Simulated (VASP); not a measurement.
Input of a VASP 6.6.1 run:

INCAR

```
SYSTEM = LiF
  PREC = Accurate
  ENCUT = 520
  EDIFF = 1E-6
  ISMEAR = 0
  SIGMA = 0.1
  LREAL = Auto
  LASPH = .True.
  NELM = 60
  ALGO = Normal
  ISIF = 2
  LWAVE = .False.
  LCHARG = .True.
  GGA = PE
  LELF = .True.
  LVHAR = .True.
  NBANDS = 54
```

The input KPOINTS:

```
Automatic mesh
0
Gamma
  4 4 4
  0 0 0
```

File POSCAR:

```
LiF
1.0
    5.6877795700      0.0000000000      0.0000000000
    0.0000000000      5.6877795700      0.0000000000
    0.0000000000      0.0000000000      4.9674308300
Li F
8 8
Direct
    0.6409692500      0.8590307500      0.9309069100
    0.6409692500      0.1409692500      0.4309069100
    0.3590307500      0.8590307500      0.4309069100
    0.3590307500      0.1409692500      0.9309069100
    0.1409692500      0.3590307500      0.5690930900
    0.8590307500      0.6409692500      0.5690930900
    0.1409692500      0.6409692500      0.0690930900
    0.8590307500      0.3590307500      0.0690930900
    0.6409692500      0.8590307500      0.5690930900
    0.3590307500      0.1409692500      0.5690930900
    0.6409692500      0.1409692500      0.0690930900
    0.3590307500      0.8590307500      0.0690930900
    0.1409692500      0.3590307500      0.9309069100
    0.1409692500      0.6409692500      0.4309069100
    0.8590307500      0.3590307500      0.4309069100
    0.8590307500      0.6409692500      0.9309069100
```

Potentials or basis: VASP PAW PBE potentials, release 64 (Li_sv, F).

Launch:

```console
$ cat potpaw_PBE.64/Li_sv/POTCAR potpaw_PBE.64/F/POTCAR > POTCAR
$ mpirun -np 1 vasp_std > vasp.out
```

Question: Estimate the largest force.

Answer: 1.395 eV/Å.

Question: What does it give for the band gap on the k mesh?

Answer: 6.98 eV.

Forces on the atoms (eV/Å):
```
Li   0.347 -0.347 -0.045
Li   0.347  0.347 -0.045
Li  -0.347 -0.347 -0.045
Li  -0.347  0.347 -0.045
Li   0.347 -0.347  0.045
Li  -0.347  0.347  0.045
Li   0.347  0.347  0.045
Li  -0.347 -0.347  0.045
F    0.959 -0.959 -0.328
F   -0.959  0.959 -0.328
F    0.959  0.959 -0.328
F   -0.959 -0.959 -0.328
F    0.959 -0.959  0.328
F    0.959  0.959  0.328
F   -0.959 -0.959  0.328
F   -0.959  0.959  0.328
```

Caveat: forces of over 1 eV/Å act on the atoms, so gaps and moduli don't describe the material at rest. A k mesh can miss the band edges.

The PBE single point behind this (16 atoms in its input) took 2.4 min of wall time on one MPI rank of Intel Xeon 6975P-C (Granite Rapids). The host was shared with other jobs.
